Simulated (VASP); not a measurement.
A run of VASP 6.6.1 is set up as follows.

INCAR

```
SYSTEM = Na
ALGO = Normal
EDIFF = 1E-6
ENCUT = 520
GGA = PE
ISIF = 2
ISMEAR = 0
LASPH = .True.
LCHARG = .False.
LREAL = .False.
LWAVE = .False.
NBANDS = 22
NELM = 100
PREC = Accurate
SIGMA = 0.1
```

The input KPOINTS:

```
k-points
0
Gamma
  18 18 6
  0 0 0
```

Contents of POSCAR:

```
Na
1.0
    3.6688084798      0.0000000000      0.0000000000
   -1.8344042399      3.1772813451      0.0000000000
    0.0000000000      0.0000000000     11.9597669942
Na
4
Direct
    0.0000000000      0.0000000000      0.0000000000
    0.3333333333      0.6666666667      0.2500000000
    0.0000000000      0.0000000000      0.5000000000
    0.6666666667      0.3333333333      0.7500000000
```

Potentials or basis: VASP PAW PBE potentials, release 64 (Na_pv).

The run is started by

```bash
$ cat potpaw_PBE.64/Na_pv/POTCAR > POTCAR
$ mpirun -np 1 vasp_std > vasp.out
```

Predict the band gap on the k mesh.

zero (bands 14 and 15 overlap by 3.86 eV).

What does it give for the pressure?

0.5 GPa.

Caveat: the cell differs from its parent crystal (equal strain along all axes, cell held: -2.0 %).

Cost: the PBE single point behind this (4 atoms in its input) took 4.7 min on one MPI rank of Intel Xeon Platinum 8259CL (Skylake/Cascade Lake). The host was shared with other jobs, which can slow a run.
